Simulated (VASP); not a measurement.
# AlCo (CsCl type) (Pm-3m) in VASP: a series of runs, part 2 of 2

VASP 6.6.1. The steps go on from the part before.

### 5 Single point, HSE06

This run uses another cell than the first one, of 11.34 Å³/atom.

Contents of POSCAR:

```
AlCo
1.0
    2.8308719069      0.0000000000      0.0000000000
    0.0000000000      2.8308719069      0.0000000000
    0.0000000000      0.0000000000      2.8308719069
Co Al
1 1
Direct
    0.0000000000      0.0000000000      0.0000000000
    0.5000000000      0.5000000000      0.5000000000
```

Contents of INCAR.step1:

```
SYSTEM = AlCo
  ALGO = Normal
  EDIFF = 1E-5
  ENCUT = 510
  GGA = PE
  GGA_COMPAT = .False.
  ISIF = 2
  ISMEAR = -1
  LASPH = .True.
  LCHARG = .False.
  LREAL = .False.
  LWAVE = .True.
  NBANDS = 17
  NELM = 120
  PREC = Accurate
  SIGMA = 0.1
```

Contents of INCAR.step2:

```
SYSTEM = AlCo
  ALGO = Normal
  EDIFF = 1E-6
  ENCUT = 510
  GGA = PE
  GGA_COMPAT = .False.
  HFSCREEN = 0.2079
  ISIF = 2
  ISMEAR = -1
  ISTART = 1
  LASPH = .True.
  LCHARG = .False.
  LHFCALC = .True.
  LREAL = .False.
  LWAVE = .False.
  NBANDS = 17
  NELM = 120
  PREC = Accurate
  PRECFOCK = Normal
  SIGMA = 0.1
```

Contents of KPOINTS:

```
k-points
0
Gamma
  4 4 4
  0 0 0
```

Potentials or basis: VASP PAW PBE potentials, release 64 (Co_sv, Al).

On the command line:

```sh
cat potpaw_PBE.64/Co_sv/POTCAR potpaw_PBE.64/Al/POTCAR > POTCAR
cp INCAR.step1 INCAR
mpirun -np 1 vasp_std > vasp.out
cp INCAR.step2 INCAR
mpirun -np 1 vasp_std > vasp.out
```

OUTCAR:

```text
SYSTEM = AlCo
   EDIFF = 1E-6
   ENCUT = 510
   GGA = PE
   HFSCREEN = 0.2079
   ISIF = 2
   ISMEAR = -1
   ISTART = 1
   LASPH = .True.
   LHFCALC = .True.
   LREAL = .False.
   NELM = 120
   PREC = Accurate
   PRECFOCK = Normal

 ion  position               nearest neighbor table
   1  0.000  0.000  0.000-   2 2.45   2 2.45   2 2.45   2 2.45   2 2.45   2 2.45   2 2.45   2 2.45

   2  0.500  0.500  0.500-   1 2.45   1 2.45   1 2.45   1 2.45   1 2.45   1 2.45   1 2.45   1 2.45

  LATTYP: Found a simple cubic cell.
 ALAT       =     2.8308719069

  Lattice vectors:

 A1 = (   2.8308719069,   0.0000000000,   0.0000000000)
 A2 = (   0.0000000000,   2.8308719069,   0.0000000000)
 A3 = (   0.0000000000,   0.0000000000,   2.8308719069)

Analysis of symmetry for initial positions (statically):
=====================================================================
 Subroutine PRICEL returns:
 Original cell was already a primitive cell.

 Routine SETGRP: Setting up the symmetry group for a
 simple cubic supercell.

 Subroutine GETGRP returns: Found 48 space group operations
 (whereof 48 operations were pure point group operations)
 out of a pool of 48 trial point group operations.

The static configuration has the point symmetry O_h .

Analysis of symmetry for dynamics (positions and initial velocities):
=====================================================================
 Subroutine PRICEL returns:
 Original cell was already a primitive cell.

 Routine SETGRP: Setting up the symmetry group for a
 simple cubic supercell.

 Subroutine GETGRP returns: Found 48 space group operations
 (whereof 48 operations were pure point group operations)
 out of a pool of 48 trial point group operations.

The dynamic configuration has the point symmetry O_h .

 Subroutine INISYM returns: Found 48 space group operations
 (whereof 48 operations are pure point group operations),
 and found     1 'primitive' translations

----------------------------------------------------------------------------------------

                                     Primitive cell

  volume of cell :      22.6861

  direct lattice vectors                    reciprocal lattice vectors
     2.830871907  0.000000000  0.000000000     0.353248057  0.000000000  0.000000000
     0.000000000  2.830871907  0.000000000     0.000000000  0.353248057  0.000000000
     0.000000000  0.000000000  2.830871907     0.000000000  0.000000000  0.353248057

  length of vectors
     2.830871907  2.830871907  2.830871907     0.353248057  0.353248057  0.353248057

  position of ions in fractional coordinates (direct lattice)
     0.000000000  0.000000000  0.000000000
     0.500000000  0.500000000  0.500000000

  ion indices of the primitive-cell ions
   primitive index   ion index
                 1           1
                 2           2

[... 28 lines left out ...]
  0.000000  0.000000  0.000000      1.000000
  0.250000  0.000000  0.000000      6.000000
  0.500000  0.000000  0.000000      3.000000
  0.250000  0.250000  0.000000     12.000000
  0.500000  0.250000  0.000000     12.000000
  0.500000  0.500000  0.000000      3.000000
  0.250000  0.250000  0.250000      8.000000
  0.500000  0.250000  0.250000     12.000000
  0.500000  0.500000  0.250000      6.000000
  0.500000  0.500000  0.500000      1.000000
   k-points           NKPTS =     10   k-points in BZ     NKDIM =     64   number of bands    NBANDS=     17
   number of dos      NEDOS =    301   number of ions     NIONS =      2
   total plane-waves  NPLWV =  13824
   dimension x,y,z NGX =    24 NGY =   24 NGZ =   24
   dimension x,y,z NGXF=    48 NGYF=   48 NGZF=   48
   ions per type =               1   1
   NGX,Y,Z   is equivalent  to a cutoff of  14.09, 14.09, 14.09 a.u.
   NGXF,Y,Z  is equivalent  to a cutoff of  28.19, 28.19, 28.19 a.u.
 SYSTEM =  AlCo
   PREC   = accura    normal or accurate (medium, high low for compatibility)
   ISTART =      1    job   : 0-new  1-cont  2-samecut
   ICHARG =      0    charge: 1-file 2-atom 10-const
   ISPIN  =      1    spin polarized calculation?
   LNONCOLLINEAR =      F non collinear calculations
   LSORBIT =      F    spin-orbit coupling
   LASPH  =      T    aspherical Exc in radial PAW
   ENCUT  =  510.0 eV  37.48 Ry    6.12 a.u.   5.21  5.21  5.21*2*pi/ulx,y,z
   NELM   =    120;   NELMIN=  2; NELMDL=  0     # of ELM steps
   EDIFF  = 0.1E-05   stopping-criterion for ELM
   LREAL  =      F    real-space projection
   EDIFFG = 0.1E-04   stopping-criterion for IOM
   NSW    =      0    number of steps for IOM
   IBRION =     -1    ionic relax: 0-MD 1-quasi-New 2-CG
   NFREE  =      0    steps in history (QN), initial steepest desc. (CG)
   ISIF   =      2    stress and relaxation
   ISYM   =      3    0-nonsym 1-usesym 2-fastsym
   POTIM  = 0.5000    time-step for ionic-motion
   TEBEG  =    0.0;   TEEND  =   0.0 temperature during run
   PSTRESS=    0.0 pullay stress
   NELECT =      20.0000    total number of electrons
   NUPDOWN=      -1.0000    fix difference up-down
   EMIN   =  10.00;   EMAX   =-10.00  energy-range for DOS
   EFERMI =   0.00;   METHOD = LEGACY
   ISMEAR =    -1;   SIGMA  =   0.10  broadening in eV -4-tet -1-fermi 0-gaus
   EFERMI_NEDOS =   21; number of points for ismear=-14 and -15
   IALGO  =     38    algorithm
   IMIX   =      1    mixing-type and parameters
     AMIX     =   0.40;   BMIX     =  1.00
     AMIX_MAG =   1.60;   BMIX_MAG =  1.00
  volume/ion in A,a.u.               =      11.34        76.55
  Fermi-wavevector in a.u.,A,eV,Ry     =   1.569753  2.966403 33.526442  2.464124
  Thomas-Fermi vector in A             =   2.671588
   LORBIT       =      0    0 simple, 1 ext, 2 COOP (PROOUT), +10 PAW based schemes
   GGA     = PE    functional components
   LHFCALC =     T    Hartree Fock is set to
   PRECFOCK=normal    Normal, Fast or Accurate (Low or Medium for compatibility)
   ENCUT4O =  -1.0   cutoff for four orbital integrals eV
   NKREDX  =     1    reduce k-point grid by
   NKREDY  =     1    reduce k-point grid by
   NKREDZ  =     1    reduce k-point grid by
   AEXX    =    0.2500 exact exchange contribution
   HFSCREEN=    0.2079 screening length (either q_TF or 0.3 A-1)
   HFSCREENC=   0.2079 screening length for correlation (either q_TF or 0.3 A-1)
   ENCUTFOCK=  -1.0 apply spherical cutoff to Coloumb kernel
   IVDW    =     0    specifies the selected vdW correction
   LEPSILON=     F    determine dielectric tensor
   LRPA    =     F    only Hartree local field effects (RPA)
 non-spin polarized calculation
  energy-cutoff  :      510.00
  volume of cell :       22.69
 maximum number of plane-waves:       624
 NGX is ok and might be reduce to    24
  NGX = 16; NGY = 16; NGZ = 16

 number of electron      19.9999973 magnetization

 Free energy of the ion-electron system (eV)
  ---------------------------------------------------
  ext. energy  EPLUGINS =         0.00000000
  ---------------------------------------------------
  free energy    TOTEN  =       -14.17353669 eV

  energy without entropy =      -14.14652220  energy(sigma->0) =      -14.16002945

 E-fermi :  11.5089     XC(G=0): -10.2629

 val. band max:       11.1662457744   @ k =   0.5000   0.5000   0.2500
 cond. band min:      11.5440817014   @ k =   0.5000   0.5000   0.5000
 fundamental gap:      0.3778359270
 Fermi energy:        11.5088594506

 k-point     1 :       0.0000    0.0000    0.0000
  band No.  band energies     occupation
      1     -89.2922      2.00000
      2     -50.9346      2.00000
      3     -50.9346      2.00000
      4     -50.9346      2.00000
      5      -1.1415      2.00000
      6       7.7527      2.00000
[... 177 lines left out ...]
      4     -50.9969      2.00000
      5       5.9566      2.00000
      6       5.9566      2.00000
[... 9 lines left out ...]
     16      17.2242      0.00000
     17      22.1431      0.00000

------------------------ aborting loop because EDIFF is reached ----------------------------------------

  FORCE on cell =-STRESS in cart. coord.  units (eV):
  Direction    XX          YY          ZZ          XY          YZ          ZX
  --------------------------------------------------------------------------------------
  -------------------------------------------------------------------------------------
  Total       -0.6124282     -0.6124282     -0.6124282     -0.0000000      0.0000000      0.0000000
  in kB      -43.2518910    -43.2518910    -43.2518910     -0.0000000      0.0000000      0.0000000
  external PRESSURE =     -43.2518910 kB  Pullay stress =       0.0000000 kB

 VOLUME and BASIS-vectors are now :
 -----------------------------------------------------------------------------
  energy-cutoff  :      510.00
  volume of cell :       22.69
      direct lattice vectors                 reciprocal lattice vectors
     2.830871907  0.000000000  0.000000000     0.353248057  0.000000000  0.000000000
     0.000000000  2.830871907  0.000000000     0.000000000  0.353248057  0.000000000
     0.000000000  0.000000000  2.830871907     0.000000000  0.000000000  0.353248057

 POSITION                                       TOTAL-FORCE (eV/Angst)
 -----------------------------------------------------------------------------------
      0.00000      0.00000      0.00000         0.000000      0.000000      0.000000
      1.41544      1.41544      1.41544         0.000000      0.000000      0.000000
 -----------------------------------------------------------------------------------
    total drift:                                0.000092      0.000073      0.000080

  FREE ENERGIE OF THE ION-ELECTRON SYSTEM (eV)
  ---------------------------------------------------
  free  energy   TOTEN  =       -14.1735366875 eV

  energy  without entropy=      -14.1465222049  energy(sigma->0) =      -14.16002945
```

Run time: 3.1 min. Hardware: 1 thread of AMD EPYC 9R45 (Zen 5), shared host; peak memory 0.21 GiB.

Results:

```yaml
Free_energy: -14.1735 eV
Pressure: -4.3 GPa
Band_gap_on_the_k_mesh: zero (bands 10 and 11 overlap by 2.52 eV)
```

Levels at points of the mesh, in eV from the Fermi level:
```tsv
k point	band 8	band 9	band 10	band 11	band 12	band 13
(0.00, 0.00, 0.00)	-2.45	-2.45	-2.45	6.83	6.83	6.83
(0.50, 0.00, 0.00)	-3.37	-3.08	-2.34	0.75	9.29	11.80
(0.50, 0.50, 0.00)	-3.20	-3.16	-3.16	0.12	3.32	3.61
(0.50, 0.50, 0.50)	0.04	0.04	2.61	2.61	2.61	5.00
```

Caveat: the k points lie up to 0.55 Å⁻¹ apart, too coarse for converged energies and pressures of a metal; the PAW data sets were made with another functional, which shifts forces and pressure a little; the run has no spin polarisation. Spin polarisation is off, so any magnetic state and its effect on volume and gap are missing.

### 6 Summary

```tsv
cell	gap on the mesh (eV)	pressure (GPa)
a = 2.888 Å, 2 atoms	none	-13.9
a = 2.859 Å, 2 atoms	none	-9.4
a = 2.802 Å, 2 atoms	none	2.0
a = 2.831 Å, 2 atoms	none	-4.3
```

Alike in all rows: task single point; level HSE06; potentials or basis VASP PAW PBE potentials, release 64 (Co_sv, Al); no spin polarisation; k mesh 4 × 4 × 4; cutoff (eV) 510; smearing fermi-dirac 0.1 eV.

Caveats: all runs use coarse meshes; the PAW data sets were made with another functional, which shifts forces and pressure a little; the run has no spin polarisation.

Total energies depend on the potentials used, so only differences within one code and one set of settings carry meaning.

The gap in the log of VASP goes by the Fermi energy; the results here count the filled bands.